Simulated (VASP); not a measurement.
Set up this calculation in VASP 6.6.1, as the native input.

```yaml
Task: single point
Functional: PBE
Dispersion: D3(BJ)
Potentials_or_basis: VASP PAW PBE potentials, release 64 (C)
Cutoff: 520 eV
k_mesh: 21 × 21 × 12
Occupations: gaussian, width 0.15 eV
Spin: no spin polarisation
Dipole_correction: no
Further_INCAR_settings: ALGO = Normal; EDIFF = 1e-07; NBANDS = 11
```

The structure of C lies in POSCAR:

```
C
1.0
    2.4235002309      0.0000000000      0.0000000000
   -1.2117501155      2.0988127660      0.0000000000
    0.0000000000      0.0000000000      3.5123178780
C
2
Direct
    0.3192782444      0.6385564889      0.0000000000
    0.6807217556      0.3614435111      0.0000000000
```

This cell differs from its parent crystal: atoms displaced along a vibrational mode, the cell strained.

These files were run (other wordings do the same):

INCAR

```
ALGO = Normal
EDIFF = 1E-7
ENCUT = 520
GGA = PE
ISIF = 2
ISMEAR = 0
IVDW = 12
LASPH = True
LCHARG = False
LREAL = False
LWAVE = False
NBANDS = 11
NELM = 60
PREC = Accurate
SIGMA = 0.15
```

KPOINTS

```
k-points
0
Gamma
  21 21 12
```

Potentials or basis: VASP PAW PBE potentials, release 64 (C).

Launch:

```console
$ cat potpaw_PBE.64/C/POTCAR > POTCAR
$ mpirun -np 1 vasp_std > vasp.out
```

It gave:

| Quantity | Value |
| --- | --- |
| Pressure | 21.7 GPa |
| Largest force | 6.090 eV/Å |
| Band gap on the k mesh | zero (bands 4 and 5 overlap by 0.44 eV) |
| Dispersion energy per atom | -0.148 eV |

Caveat: the cell differs from its parent crystal (atoms displaced along a vibrational mode, the cell strained); the stress differs along the axes, from 0 to 48 GPa; forces of over 1 eV/Å act on the atoms, so gaps and moduli don't describe the material at rest.

It took 70 s on 1 thread of Intel(R) Xeon(R) Platinum 8559C (Emerald Rapids), with other jobs on the host, peak memory 0.24 GiB.
